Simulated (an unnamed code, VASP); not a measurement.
LiH5 in VASP and in the unnamed code

```
Li H
1.0
     4.25826    0.00000    0.00000
    -2.12913    3.68776    0.00000
     0.00000    0.00000    3.31168
Li H
1 5
Direct
  0.00000 0.00000 0.07392
  0.33333 0.66667 0.01404
  0.66667 0.33333 0.01404
  0.50000 0.00000 0.46600
  0.50000 0.50000 0.46600
  0.00000 0.50000 0.46600
```

Alike in both runs: task relaxation of cell and atoms; functional PBE; k mesh 6 × 6 × 6; occupations gaussian, width 0.1 eV; no spin polarisation.

```csv
,VASP,unnamed code
version,VASP 6.6.1,unnamed code
potentials or method,"VASP PAW PBE potentials, release 64 (Li_sv, H_h)","scalar-relativistic, plane waves, PAW"
plane-wave cutoff (eV),1230,420
valence electrons in the cell,8,8
```

VASP gave:

| Property | Result |
| --- | --- |
| gap on the k mesh at the Fermi level, each at its own relaxed structure (eV) | none |
| relaxed volume (Å³/atom) | 6.38 |
| relaxed length of the cell vector where the two differ most in proportion (Å) | 2.701 |

**Question.** What did the unnamed code give for the same quantities?

**Answer.** gap on the k mesh at the Fermi level, each at its own relaxed structure (eV): none; relaxed volume (Å³/atom): 9.29; relaxed length of the cell vector where the two differ most in proportion (Å): 3.790.

A gap of «none» marks a metal or a gap that the smearing closes. One of these differences is far larger than is usual between the two programs; its cause wasn't traced.

Noted on VASP's run: the volume moved by over 15 %.

How long it took:

- unnamed code: 22 s of wall time on 1 thread of an Intel Xeon 6975P-C (Granite Rapids), started by `dft run input.yaml --threads 1 --pin off --max-ram 2048MiB --backend cpu --events-out ev --progress --plain --runs-dir out`.

Each run was timed once on a shared host, so it is rough. The unnamed code's time covers its whole relaxation, of 22 steps. The unnamed code was a development build. These times show the scale of the cost.
